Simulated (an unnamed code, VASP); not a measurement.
# TaTe in VASP and in the unnamed code

```
CELL_PARAMETERS angstrom
0.00000 2.81947 2.81947
2.84795 -0.02848 2.84795
2.84795 2.84795 -0.02848
ATOMIC_POSITIONS crystal
Ta 0.50000 0.50000 0.50000
Te 0.00000 0.00000 0.00000
```

Change from the starting cell: strain e4 = -0.02, atoms carried along.

Alike in both runs: task single point; functional PBE; k mesh 10 × 10 × 10; occupations gaussian, width 0.05 eV; collinear spin.

|  | VASP | unnamed code |
| --- | --- | --- |
| version | VASP 6.6.1 | unnamed code |
| potentials or method | VASP PAW PBE potentials, release 64 (Ta_pv, Te) | scalar-relativistic, plane waves, PAW |
| plane-wave cutoff (eV) | 520 | 420 |
| valence electrons in the cell | 17 | 29 |

|  | VASP | unnamed code | unnamed code less VASP |
| --- | --- | --- | --- |
| gap on the k mesh at the Fermi level (eV) | none | none | - |
| pressure (GPa) | 0.0 | 0.0 | -0.05 |
| traceless stress, the component that is largest in VASP (GPa) | -0.58 | -0.57 | +0.004 |
| net moment per atom (μB) | 0.09 | 0.09 | +0.002 |

A gap of «none» marks a metal or a gap that the smearing closes. VASP's potentials hold 17 valence electrons a cell and the unnamed code's 29, so a difference there can come from the potentials and not from the codes.

Spin-orbit coupling is off throughout.

Time and hardware:

- unnamed code: 13 s of wall time on 2 threads of an Arm Neoverse V2, started by `dft run input.yaml --threads 2 --pin off --max-ram 2662MiB --backend cpu --events-out ev --progress --plain --runs-dir out`.

Each time is that of a single run on a shared host, so it is rough. A run may also have computed things that aren't shown. The unnamed code was a development build.
